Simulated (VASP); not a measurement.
# ZrSnS4 (an interface model) in VASP: single point with PBE+D3(BJ)

Aim: the single point of ZrSnS4 (an interface model) with PBE+D3(BJ).

Everything below comes from runs of VASP 6.6.1. Logs are shortened: lines on timing, memory, paths and dates and some standing lists are left out, and cuts for length are marked.

## 1. The cell of the first run

The cell holds layers of an interface, 6 atoms: a = 3.656 Å, b = 3.656 Å, c = 24.060 Å, α = 90.00°, β = 90.00°, γ = 120.00°.

## 2. Single point, PBE+D3(BJ)

Input file INCAR:

```
SYSTEM = ZrSnS4
PREC = Accurate ; ENCUT = 400
EDIFF = 1E-6 ; ISMEAR = 0
SIGMA = 0.04 ; LREAL = .False.
LASPH = .True. ; NELM = 120
ALGO = Normal ; ISIF = 2
LWAVE = .False. ; LCHARG = .False.
LDIPOL = .True. ; IDIPOL = 3
DIPOL = 0.5 0.5 0.501 ; GGA = PE
IVDW = 12 ; NBANDS = 34
GGA_COMPAT = .False. ; NELMDL = -8
```

Input file KPOINTS:

```
Automatic mesh
0
Gamma
  12 12 1
  0 0 0
```

Input file POSCAR:

```
ZrSnS4
1.0
    3.6564268832      0.0000000000      0.0000000000
   -1.8282134416      3.1665585679      0.0000000000
    0.0000000000      0.0000000000     24.0600000000
S Sn Zr
4 1 1
Direct
    0.3333333333      0.6666666667      0.3162454332
    0.6666666667      0.3333333333      0.4397043417
    0.0000000000      0.0000000000      0.5628872937
    0.3333333333      0.6666666667      0.6836610884
    0.0000000000      0.0000000000      0.3779975824
    0.6666666667      0.3333333333      0.6232449090
```

Potentials or basis: VASP PAW PBE potentials, release 64 (S, Sn_d, Zr_sv).

The run is started by

```bash
> cat potpaw_PBE.64/S/POTCAR potpaw_PBE.64/Sn_d/POTCAR potpaw_PBE.64/Zr_sv/POTCAR > POTCAR
> mpirun -np 1 vasp_std > vasp.out
```

OUTCAR:

```text
SYSTEM = ZrSnS4
   PREC = Accurate
   ENCUT = 400
   EDIFF = 1E-6
   ISMEAR = 0
   LREAL = .False.
   LASPH = .True.
   NELM = 120
   ISIF = 2
   GGA = PE
   IVDW = 12
   NELMDL = -8
 IVDW          = 12

 ion  position               nearest neighbor table
   1  0.333  0.667  0.316-   5 2.58   5 2.58   5 2.58
   2  0.667  0.333  0.440-   5 2.58   5 2.58   5 2.58
   3  0.000  0.000  0.563-   6 2.56   6 2.56   6 2.56
   4  0.333  0.667  0.684-   6 2.56   6 2.56   6 2.56
   5  0.000  0.000  0.378-   2 2.58   2 2.58   2 2.58   1 2.58   1 2.58   1 2.58
   6  0.667  0.333  0.623-   3 2.56   3 2.56   3 2.56   4 2.56   4 2.56   4 2.56

  LATTYP: Found a hexagonal cell.
 ALAT       =     3.6564268832
 C/A-ratio  =     6.5801944818

  Lattice vectors:

 A1 = (   3.6564268832,   0.0000000000,   0.0000000000)
 A2 = (  -1.8282134416,   3.1665585679,   0.0000000000)
 A3 = (   0.0000000000,   0.0000000000,  24.0600000000)

Analysis of symmetry for initial positions (statically):
=====================================================================
 Subroutine PRICEL returns:
 Original cell was already a primitive cell.

 Routine SETGRP: Setting up the symmetry group for a
 hexagonal supercell.

 Subroutine GETGRP returns: Found  6 space group operations
 (whereof  6 operations were pure point group operations)
 out of a pool of 24 trial point group operations.

The static configuration has the point symmetry C_3v.

Analysis of symmetry for dynamics (positions and initial velocities):
=====================================================================
 Subroutine PRICEL returns:
 Original cell was already a primitive cell.

 Routine SETGRP: Setting up the symmetry group for a
 hexagonal supercell.

 Subroutine GETGRP returns: Found  6 space group operations
 (whereof  6 operations were pure point group operations)
 out of a pool of 24 trial point group operations.

The dynamic configuration has the point symmetry C_3v.

 Subroutine INISYM returns: Found  6 space group operations
 (whereof  6 operations are pure point group operations),
 and found     1 'primitive' translations

----------------------------------------------------------------------------------------

                                     Primitive cell

  volume of cell :     278.5737

  direct lattice vectors                    reciprocal lattice vectors
     3.656426883  0.000000000  0.000000000     0.273491042  0.157900127  0.000000000
    -1.828213442  3.166558568  0.000000000     0.000000000  0.315800254  0.000000000
     0.000000000  0.000000000 24.060000000     0.000000000  0.000000000  0.041562760
[... 99 lines left out ...]
   EMIN   =  10.00;   EMAX   =-10.00  energy-range for DOS
   EFERMI =   0.00;   METHOD = LEGACY
   ISMEAR =     0;   SIGMA  =   0.04  broadening in eV -4-tet -1-fermi 0-gaus
   EFERMI_NEDOS =   21; number of points for ismear=-14 and -15
   IALGO  =     38    algorithm
   IMIX   =      4    mixing-type and parameters
     AMIX     =   0.40;   BMIX     =  1.00
     AMIX_MAG =   1.60;   BMIX_MAG =  1.00
  volume/ion in A,a.u.               =      46.43       313.32
  Fermi-wavevector in a.u.,A,eV,Ry     =   0.923460  1.745087 11.602758  0.852779
  Thomas-Fermi vector in A             =   2.049099
   LORBIT       =      0    0 simple, 1 ext, 2 COOP (PROOUT), +10 PAW based schemes
   GGA     = PE    functional components
   LHFCALC =     F    Hartree Fock is set to
   AEXX    =    0.0000 exact exchange contribution
   IVDW    =    12    specifies the selected vdW correction
   LEPSILON=     F    determine dielectric tensor
   LRPA    =     F    only Hartree local field effects (RPA)
 non-spin polarized calculation
 Gauss-broadening in eV      SIGMA  =   0.04
  energy-cutoff  :      400.00
  volume of cell :      278.57
 maximum number of plane-waves:      5110
 NGX is ok and might be reduce to    24
   NGX = 11   NGY = 11   NGZ = 79

 dipolmoment           0.000000      0.000000      0.001759 electrons x Angstroem

 number of electron      50.0000011 magnetization

 dipolmoment           0.000000      0.000000     -0.004200 electrons x Angstroem

 Free energy of the ion-electron system (eV)
  ---------------------------------------------------
  ext. energy  EPLUGINS =         0.00000000
  ---------------------------------------------------
  free energy    TOTEN  =       -34.58588612 eV

  energy without entropy =      -34.58588612  energy(sigma->0) =      -34.58588612

 E-fermi :  -0.7589     XC(G=0):  -5.1095

 val. band max:       -1.0301394513   @ k =   0.0000   0.0000   0.0000
 cond. band min:       0.0283329924   @ k =   0.5000   0.0000   0.0000
 fundamental gap:      1.0584724437
 Fermi energy:        -0.7588660366

 k-point     1 :       0.0000    0.0000    0.0000
  band No.  band energies     occupation
      1     -49.8694      2.00000
      2     -27.9375      2.00000
      3     -27.7787      2.00000
      4     -27.7787      2.00000
      5     -22.0687      2.00000
      6     -22.0687      2.00000
[... 692 lines left out ...]
     33       5.0465      0.00000
     34       6.2917      0.00000

------------------------ aborting loop because EDIFF is reached ----------------------------------------

 vacuum level on the upper side and lower side of the slab       (xc-potential included)        -0.209        -0.162

 Edisp (eV)   -1.71163

 E8    (eV) :    -0.7371

  FORCE on cell =-STRESS in cart. coord.  units (eV):
  Direction    XX          YY          ZZ          XY          YZ          ZX
  --------------------------------------------------------------------------------------
  -------------------------------------------------------------------------------------
  Total      -0.15744    -0.15744    -0.07855    -0.00000     0.00000    -0.00000
  in kB      -0.90551    -0.90551    -0.45177    -0.00000     0.00000    -0.00000
  external pressure =       -0.75 kB  Pullay stress =        0.00 kB

 VOLUME and BASIS-vectors are now :
 -----------------------------------------------------------------------------
  energy-cutoff  :      400.00
  volume of cell :      278.57
      direct lattice vectors                 reciprocal lattice vectors
     3.656426883  0.000000000  0.000000000     0.273491042  0.157900127  0.000000000
    -1.828213442  3.166558568  0.000000000     0.000000000  0.315800254  0.000000000
     0.000000000  0.000000000 24.060000000     0.000000000  0.000000000  0.041562760

 POSITION                                       TOTAL-FORCE (eV/Angst)
 -----------------------------------------------------------------------------------
     -0.00000      2.11104      7.60887        -0.000000     -0.000000      0.005463
      1.82821      1.05552     10.57929         0.000000     -0.000000     -0.005682
      0.00000      0.00000     13.54307        -0.000000     -0.000000     -0.008613
     -0.00000      2.11104     16.44889         0.000000     -0.000000      0.008767
      0.00000      0.00000      9.09462        -0.000000     -0.000000      0.000569
      1.82821      1.05552     14.99527        -0.000000      0.000000     -0.000504
 -----------------------------------------------------------------------------------
    total drift:                               -0.000000     -0.000000      0.000106

  FREE ENERGIE OF THE ION-ELECTRON SYSTEM (eV)
  ---------------------------------------------------
  free  energy   TOTEN  =       -36.2975123750 eV

  energy  without entropy=      -36.2975123750  energy(sigma->0) =      -36.29751237

 vacuum level on the upper side and lower side of the slab         5.276         5.319
```

OSZICAR:

```text
N       E                     dE             d eps       ncg     rms          rms(c)
DAV:   1     0.434031889030E+03    0.43403E+03   -0.19651E+04  1396   0.111E+03
DAV:   2     0.165345348916E+02   -0.41750E+03   -0.40077E+03  1610   0.303E+02
DAV:   3    -0.340361301498E+02   -0.50571E+02   -0.50000E+02  1916   0.117E+02
[... 18 lines left out ...]
DAV:  22    -0.345858615710E+02   -0.17973E-04   -0.50792E-07  1198   0.231E-03    0.131E-03
DAV:  23    -0.345858738960E+02   -0.12325E-04   -0.52890E-07  1140   0.202E-03    0.140E-03
DAV:  24    -0.345858821956E+02   -0.82996E-05   -0.62770E-07  1148   0.196E-03    0.422E-04
DAV:  25    -0.345858840720E+02   -0.18764E-05   -0.91598E-08  1094   0.105E-03    0.393E-04
DAV:  26    -0.345858852091E+02   -0.11371E-05   -0.54963E-08  1034   0.714E-04    0.216E-04
DAV:  27    -0.345858861157E+02   -0.90661E-06   -0.30144E-08   942   0.500E-04
   1 F= -.36297512E+02 E0= -.36297512E+02  d E =-.332277E-23
```

Run time: 2.6 min. Hardware: 1 thread of Intel Xeon Platinum 8375C at 2.90GHz (Ice Lake), shared host; peak memory 0.36 GiB.

What came out:

```
Free energy                : -36.2975 eV
Largest force              : 0.009 eV/Å
Band gap on the k mesh     : 1.06 eV (least direct gap 1.59 eV)
Dispersion energy per atom : -0.285 eV
```

Forces on the atoms (eV/Å):
```
S    0.000  0.000  0.005
S    0.000  0.000 -0.006
S    0.000  0.000 -0.009
S    0.000  0.000  0.009
Sn   0.000  0.000  0.001
Zr   0.000  0.000 -0.001
```

Caveat: spin-orbit coupling is left out, which moves the levels of the heavy elements.
